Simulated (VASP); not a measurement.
# HfC (rocksalt type) (Fm-3m) in VASP: a series of runs

The runs below take HfC (rocksalt type) through single point, with LDA.

Program: VASP 6.6.1. These are calculated values, not measurements. Logs are shortened: lines on timing, memory, paths and dates and some standing lists are left out, and cuts for length are marked.

**1. The cell of the first run**

It takes space group Fm-3m (No. 225, cubic). Conventional cell: a = 3.941 Å, b = 3.941 Å, c = 3.941 Å, α = 90.00°, β = 90.00°, γ = 90.00°. Hf (site symmetry m-3m) has 6 C at 1.97 Å within 2.6 Å. C (site symmetry m-3m) has 6 Hf at 1.97 Å within 2.6 Å.

**2. Single point, LDA (7.65 Å³/atom)**

Input file INCAR:

```
PREC = Accurate
ENCUT = 600
EDIFF = 1E-6
ISMEAR = -1
SIGMA = 0.08
LREAL = False
LASPH = True
NELM = 120
ALGO = Normal
ISIF = 2
LWAVE = False
LCHARG = False
NBANDS = 14
GGA_COMPAT = False
```

Input file KPOINTS:

```
regular mesh
0
Gamma
  17 17 17
```

Input file POSCAR:

```
HfC
1.0
    0.0000000000      1.9702841091      1.9702841091
    1.9702841091      0.0000000000      1.9702841091
    1.9702841091      1.9702841091      0.0000000000
Hf C
1 1
Direct
    0.0000000000      0.0000000000      0.0000000000
    0.5000000000      0.5000000000      0.5000000000
```

Potentials or basis: VASP PAW LDA potentials, release 64 (Hf_pv, C).

Started as:

```console
$ cat potpaw_LDA.64/Hf_pv/POTCAR potpaw_LDA.64/C/POTCAR > POTCAR
$ mpirun -np 1 vasp_std > vasp.out
```

OUTCAR:

```text
PREC = Accurate
   ENCUT = 600
   EDIFF = 1E-6
   ISMEAR = -1
   LREAL = False
   LASPH = True
   NELM = 120
   ISIF = 2

 ion  position               nearest neighbor table
   1  0.000  0.000  0.000-   2 1.97   2 1.97   2 1.97   2 1.97   2 1.97   2 1.97
   2  0.500  0.500  0.500-   1 1.97   1 1.97   1 1.97   1 1.97   1 1.97   1 1.97

  LATTYP: Found a face centered cubic cell.
 ALAT       =     3.9405682182

  Lattice vectors:

 A1 = (   0.0000000000,   1.9702841091,   1.9702841091)
 A2 = (   1.9702841091,   0.0000000000,   1.9702841091)
 A3 = (   1.9702841091,   1.9702841091,   0.0000000000)

Analysis of symmetry for initial positions (statically):
=====================================================================
 Subroutine PRICEL returns:
 Original cell was already a primitive cell.

 Routine SETGRP: Setting up the symmetry group for a
 face centered cubic supercell.

 Subroutine GETGRP returns: Found 48 space group operations
 (whereof 48 operations were pure point group operations)
 out of a pool of 48 trial point group operations.

The static configuration has the point symmetry O_h .

Analysis of symmetry for dynamics (positions and initial velocities):
=====================================================================
 Subroutine PRICEL returns:
 Original cell was already a primitive cell.

 Routine SETGRP: Setting up the symmetry group for a
 face centered cubic supercell.

 Subroutine GETGRP returns: Found 48 space group operations
 (whereof 48 operations were pure point group operations)
 out of a pool of 48 trial point group operations.

The dynamic configuration has the point symmetry O_h .

 Subroutine INISYM returns: Found 48 space group operations
 (whereof 48 operations are pure point group operations),
 and found     1 'primitive' translations

----------------------------------------------------------------------------------------

                                     Primitive cell

  volume of cell :      15.2974

  direct lattice vectors                    reciprocal lattice vectors
     0.000000000  1.970284109  1.970284109    -0.253770508  0.253770508  0.253770508
     1.970284109  0.000000000  1.970284109     0.253770508 -0.253770508  0.253770508
     1.970284109  1.970284109  0.000000000     0.253770508  0.253770508 -0.253770508

  length of vectors
     2.786402509  2.786402509  2.786402509     0.439543414  0.439543414  0.439543414

  position of ions in fractional coordinates (direct lattice)
     0.000000000  0.000000000  0.000000000
     0.500000000  0.500000000  0.500000000

  ion indices of the primitive-cell ions
   primitive index   ion index
                 1           1
                 2           2

----------------------------------------------------------------------------------------

 KPOINTS: regular mesh

Automatic generation of k-mesh.
 Grid dimensions read from file:
 generate k-points for:   17   17   17

 Generating k-lattice:

  Cartesian coordinates                     Fractional coordinates (reciprocal lattice)
    -0.014927677  0.014927677  0.014927677     0.058823529  0.000000000  0.000000000
     0.014927677 -0.014927677  0.014927677     0.000000000  0.058823529  0.000000000
     0.014927677  0.014927677 -0.014927677     0.000000000  0.000000000  0.058823529

  Length of vectors
     0.025855495  0.025855495  0.025855495

  Shift w.r.t. Gamma in fractional coordinates (k-lattice)
     0.000000000  0.000000000  0.000000000

 Subroutine IBZKPT returns following result:
 ===========================================

 Found    165 irreducible k-points:

 Following reciprocal coordinates:
            Coordinates               Weight
  0.000000  0.000000  0.000000      1.000000
  0.058824  0.000000  0.000000      8.000000
  0.117647  0.000000  0.000000      8.000000
  0.176471  0.000000  0.000000      8.000000
  0.235294  0.000000  0.000000      8.000000
  0.294118  0.000000  0.000000      8.000000
[... 16 lines left out ...]
 -0.176471  0.058824  0.000000     24.000000
 -0.117647  0.058824  0.000000     24.000000
 [... further k-points ...]
   k-points           NKPTS =    165   k-points in BZ     NKDIM =    165   number of bands    NBANDS=     14
   number of dos      NEDOS =    301   number of ions     NIONS =      2
   total plane-waves  NPLWV =  13824
   dimension x,y,z NGX =    24 NGY =   24 NGZ =   24
   dimension x,y,z NGXF=    48 NGYF=   48 NGZF=   48
   ions per type =               1   1
   NGX,Y,Z   is equivalent  to a cutoff of  14.32, 14.32, 14.32 a.u.
   NGXF,Y,Z  is equivalent  to a cutoff of  28.64, 28.64, 28.64 a.u.
 SYSTEM =  unknown system
   PREC   = accura    normal or accurate (medium, high low for compatibility)
   ISTART =      0    job   : 0-new  1-cont  2-samecut
   ICHARG =      2    charge: 1-file 2-atom 10-const
   ISPIN  =      1    spin polarized calculation?
   LNONCOLLINEAR =      F non collinear calculations
   LSORBIT =      F    spin-orbit coupling
   LASPH  =      T    aspherical Exc in radial PAW
   ENCUT  =  600.0 eV  44.10 Ry    6.64 a.u.   5.57  5.57  5.57*2*pi/ulx,y,z
   NELM   =    120;   NELMIN=  2; NELMDL= -5     # of ELM steps
   EDIFF  = 0.1E-05   stopping-criterion for ELM
   LREAL  =      F    real-space projection
   EDIFFG = 0.1E-04   stopping-criterion for IOM
   NSW    =      0    number of steps for IOM
   IBRION =     -1    ionic relax: 0-MD 1-quasi-New 2-CG
   NFREE  =      0    steps in history (QN), initial steepest desc. (CG)
   ISIF   =      2    stress and relaxation
   ISYM   =      2    0-nonsym 1-usesym 2-fastsym
   POTIM  = 0.5000    time-step for ionic-motion
   TEBEG  =    0.0;   TEEND  =   0.0 temperature during run
   PSTRESS=    0.0 pullay stress
   NELECT =      14.0000    total number of electrons
   NUPDOWN=      -1.0000    fix difference up-down
   EMIN   =  10.00;   EMAX   =-10.00  energy-range for DOS
   EFERMI =   0.00;   METHOD = LEGACY
   ISMEAR =    -1;   SIGMA  =   0.08  broadening in eV -4-tet -1-fermi 0-gaus
   EFERMI_NEDOS =   21; number of points for ismear=-14 and -15
   IALGO  =     38    algorithm
   IMIX   =      4    mixing-type and parameters
     AMIX     =   0.40;   BMIX     =  1.00
     AMIX_MAG =   1.60;   BMIX_MAG =  1.00
  volume/ion in A,a.u.               =       7.65        51.62
  Fermi-wavevector in a.u.,A,eV,Ry     =   1.589444  3.003614 34.372851  2.526333
  Thomas-Fermi vector in A             =   2.688293
   LORBIT       =      0    0 simple, 1 ext, 2 COOP (PROOUT), +10 PAW based schemes
   GGA     = CA    functional components
   LHFCALC =     F    Hartree Fock is set to
   AEXX    =    0.0000 exact exchange contribution
   IVDW    =     0    specifies the selected vdW correction
   LEPSILON=     F    determine dielectric tensor
   LRPA    =     F    only Hartree local field effects (RPA)
 non-spin polarized calculation
  energy-cutoff  :      600.00
  volume of cell :       15.30
 maximum number of plane-waves:       531
   NGX = 11   NGY = 11   NGZ = 11

 number of electron      13.9999999 magnetization

 Free energy of the ion-electron system (eV)
  ---------------------------------------------------
  ext. energy  EPLUGINS =         0.00000000
  ---------------------------------------------------
  free energy    TOTEN  =       -17.47795079 eV

  energy without entropy =      -17.47308009  energy(sigma->0) =      -17.47551544

 E-fermi :  10.7804     XC(G=0): -15.0866

 val. band max:       10.7716152527   @ k =  -0.4706   0.4706   0.0588
 cond. band min:      10.7880990760   @ k =   0.2941   0.2353   0.0588
 fundamental gap:      0.0164838233
 Fermi energy:        10.7803916375

 k-point     1 :       0.0000    0.0000    0.0000
  band No.  band energies     occupation
      1     -16.5942      2.00000
      2     -16.5942      2.00000
      3     -16.5942      2.00000
      4      -3.7312      2.00000
      5      11.5448      0.00014
      6      11.5448      0.00014
      7      11.5448      0.00014
      8      11.8524      0.00000
      9      11.8524      0.00000
     10      11.8524      0.00000
     11      15.3523      0.00000
     12      15.3523      0.00000
     13      22.9546      0.00000
     14      24.5501      0.00000

 k-point     2 :       0.0588    0.0000    0.0000
  band No.  band energies     occupation
      1     -16.7543      2.00000
      2     -16.6042      2.00000
      3     -16.6042      2.00000
      4      -3.5115      2.00000
      5      10.5505      1.89304
      6      10.9043      0.35035
      7      10.9043      0.35035
      8      12.0010      0.00000
      9      12.0010      0.00000
     10      12.6389      0.00000
     11      16.1665      0.00000
     12      16.1665      0.00000
     13      23.3988      0.00000
     14      24.7002      0.00000

 k-point     3 :       0.1176    0.0000    0.0000
  band No.  band energies     occupation
      1     -17.1884      2.00000
      2     -16.6328      2.00000
      3     -16.6328      2.00000
      4      -2.9046      2.00000
      5       9.3290      2.00000
      6       9.6988      2.00000
      7       9.6988      2.00000
      8      12.4567      0.00000
      9      12.4567      0.00000
     10      13.3235      0.00000
     11      17.8728      0.00000
     12      17.8728      0.00000
     13      24.6614      0.00000
     14      25.0986      0.00000
[... 324 lines left out ...]
 k-point    23 :      -0.1765    0.0588    0.0000
  band No.  band energies     occupation
      1     -18.0335      2.00000
      2     -16.8415      2.00000
      3     -16.6346      2.00000
      4      -1.5690      2.00000
      5       7.4350      2.00000
      6       7.7136      2.00000
      7       8.4649      2.00000
      8      12.9730      0.00000
      9      13.8559      0.00000
     10      14.8454      0.00000
     11      19.5694      0.00000
     12      21.8122      0.00000
     13      25.8265      0.00000
     14      26.1843      0.00000

 k-point    24 :      -0.1176    0.0588    0.0000
  band No.  band energies     occupation
      1     -17.4321      2.00000
      2     -16.7667      2.00000
      3     -16.6025      2.00000
      4      -2.4728      2.00000
      5       8.6641      2.00000
      6       8.8274      2.00000
      7       9.3273      2.00000
      8      12.2239      0.00000
      9      13.4233      0.00000
     10      13.9110      0.00000
     11      17.7359      0.00000
     12      19.7030      0.00000
     13      25.3937      0.00000
     14      25.5589      0.00000

 [... further k-points ...]
[... 5 lines left out ...]
  --------------------------------------------------------------------------------------
  -------------------------------------------------------------------------------------
  Total       27.6817272     27.6817272     27.6817272      0.0000000      0.0000000      0.0000000
  in kB     2899.2602922   2899.2602922   2899.2602922      0.0000000      0.0000000      0.0000000
  external PRESSURE =    2899.2602922 kB  Pullay stress =       0.0000000 kB

 VOLUME and BASIS-vectors are now :
 -----------------------------------------------------------------------------
  energy-cutoff  :      600.00
  volume of cell :       15.30
      direct lattice vectors                 reciprocal lattice vectors
     0.000000000  1.970284109  1.970284109    -0.253770508  0.253770508  0.253770508
     1.970284109  0.000000000  1.970284109     0.253770508 -0.253770508  0.253770508
     1.970284109  1.970284109  0.000000000     0.253770508  0.253770508 -0.253770508

 POSITION                                       TOTAL-FORCE (eV/Angst)
 -----------------------------------------------------------------------------------
      0.00000      0.00000      0.00000         0.000000      0.000000      0.000000
      1.97028      1.97028      1.97028         0.000000      0.000000     -0.000000
 -----------------------------------------------------------------------------------
    total drift:                                0.000000     -0.000000     -0.000000

  FREE ENERGIE OF THE ION-ELECTRON SYSTEM (eV)
  ---------------------------------------------------
  free  energy   TOTEN  =       -17.4779507865 eV

  energy  without entropy=      -17.4730800915  energy(sigma->0) =      -17.47551544
```

It took 35 s on 1 thread of Intel Xeon 8481C, shared host; peak memory 0.17 GiB.

What came out:

| Item | Value |
| --- | --- |
| Free energy | -17.4780 eV |
| Pressure | 289.9 GPa |
| Band gap on the k mesh | zero (bands 7 and 8 overlap by 1.54 eV) |

Caveat: the cell stands under pressure; spin-orbit coupling is left out, which moves the levels of the heavy elements.

**3. Single point, LDA (7.65 Å³/atom)**

Input file INCAR:

```
SYSTEM = HfC
  PREC = Accurate
  ENCUT = 600
  EDIFF = 1E-6
  ISMEAR = -1
  SIGMA = 0.08
  LREAL = .False.
  LASPH = .True.
  NELM = 120
  ALGO = Normal
  ISIF = 2
  LWAVE = .False.
  LCHARG = .True.
  LELF = .True.
  LVHAR = .True.
  NBANDS = 14
  GGA_COMPAT = .False.
```

Input file KPOINTS:

```
regular mesh
0
Gamma
  17 17 17
  0 0 0
```

POSCAR is that of step 2.

Potentials or basis: VASP PAW LDA potentials, release 64 (Hf_pv, C).

Started as:

```console
$ cat potpaw_LDA.64/Hf_pv/POTCAR potpaw_LDA.64/C/POTCAR > POTCAR
$ mpirun -np 1 vasp_std > vasp.out
```

Wall time 26 s (1 thread of Intel Xeon 8481C, shared host); peak memory 0.17 GiB.

The run converged. Its results:

| Property | Result |
| --- | --- |
| Free energy | -17.4780 eV |
| Pressure | 289.9 GPa |
| Band gap on the k mesh | zero (bands 7 and 8 overlap by 1.54 eV) |

Levels at points of the mesh, in eV from the Fermi level:
| k point | band 5 | band 6 | band 7 | band 8 | band 9 | band 10 |
| --- | --- | --- | --- | --- | --- | --- |
| (0.00, 0.00, 0.00) | 0.76 | 0.76 | 0.76 | 1.07 | 1.07 | 1.07 |

Caveat: the cell stands under pressure; spin-orbit coupling is left out, which moves the levels of the heavy elements.

**4. Single point, LDA**

This run uses another cell than the first one, of 11.95 Å³/atom.

Input file INCAR:

```
ALGO = Normal
EDIFF = 1E-6
ENCUT = 600
GGA = CA
GGA_COMPAT = F
ISIF = 2
ISMEAR = -1
LASPH = T
LCHARG = F
LREAL = F
LWAVE = F
NBANDS = 14
NELM = 120
PREC = Accurate
SIGMA = 0.08
```

Input file KPOINTS:

```
k-points
0
Gamma
  17 17 17
```

Input file POSCAR:

```
HfC
1.0
    0.0000000000      2.2863121800      2.2863121800
    2.2863121800      0.0000000000      2.2863121800
    2.2863121800      2.2863121800      0.0000000000
Hf C
1 1
Direct
    0.0000000000      0.0000000000      0.0000000000
    0.5000000000      0.5000000000      0.5000000000
```

Started as:

```console
$ cat potpaw_LDA.64/Hf_pv/POTCAR potpaw_LDA.64/C/POTCAR > POTCAR
$ mpirun -np 1 vasp_std > vasp.out
```

It used 42 s of CPU time on 1 thread of Intel(R) Xeon(R) Processor (Emerald Rapids), on a shared host.

Results (log left out):

| Property | Result |
| --- | --- |
| Free energy | -22.8988 eV |
| Pressure | 0.6 GPa |
| Band gap on the k mesh | zero (bands 7 and 8 overlap by 1.46 eV) |

Levels at points of the mesh, in eV from the Fermi level:
```tsv
k point	band 5	band 6	band 7	band 8	band 9	band 10
(0.00, 0.00, 0.00)	1.05	1.05	1.05	1.31	1.31	1.31
```

Caveat: spin-orbit coupling is left out, which moves the levels of the heavy elements.
